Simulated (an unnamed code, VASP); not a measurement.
# W in VASP and in the unnamed code

```
W
1.0
     3.20009    0.00000    0.00000
     0.00000    3.20009    0.00000
     0.00000    0.00000    3.20009
W
2
Direct
  0.00000 0.00000 0.00000
  0.50000 0.50000 0.50000
```

Change from the starting cell: equal strain along all axes, cell held, atoms relaxed: +1.0 %.

Alike in both runs: task single point; functional r2SCAN; k mesh 16 × 16 × 16; occupations gaussian, width 0.1 eV; no spin polarisation.

|  | VASP | unnamed code |
| --- | --- | --- |
| version | VASP 6.6.1 | unnamed code |
| potentials or method | VASP PAW PBE potentials, release 64 (W_sv) | scalar-relativistic, plane waves, PAW |
| plane-wave cutoff (eV) | 520 | 500 |
| valence electrons in the cell | 28 | 28 |

```tsv
	VASP	unnamed code	unnamed code less VASP
gap on the k mesh at the Fermi level (eV)	none	none	-
pressure (GPa)	-7.7	-8.8	-1.09
```

VASP's potentials were made for PBE, not for r2SCAN. A gap of «none» marks a metal or a gap that the smearing closes.

Neither program's run includes spin-orbit coupling.

Run times:

- unnamed code: 21 s of wall time on 1 thread of an Intel Xeon at 2.5 GHz (Skylake/Cascade Lake), started by `dft run input.yaml --threads 1 --pin off --max-ram 2560MiB --backend cpu --events-out ev --progress --plain --runs-dir out`.

Each run was timed once on a shared host, so it is rough. A run may also have computed things that aren't shown. The unnamed code was a development build. These times show the scale of the cost.
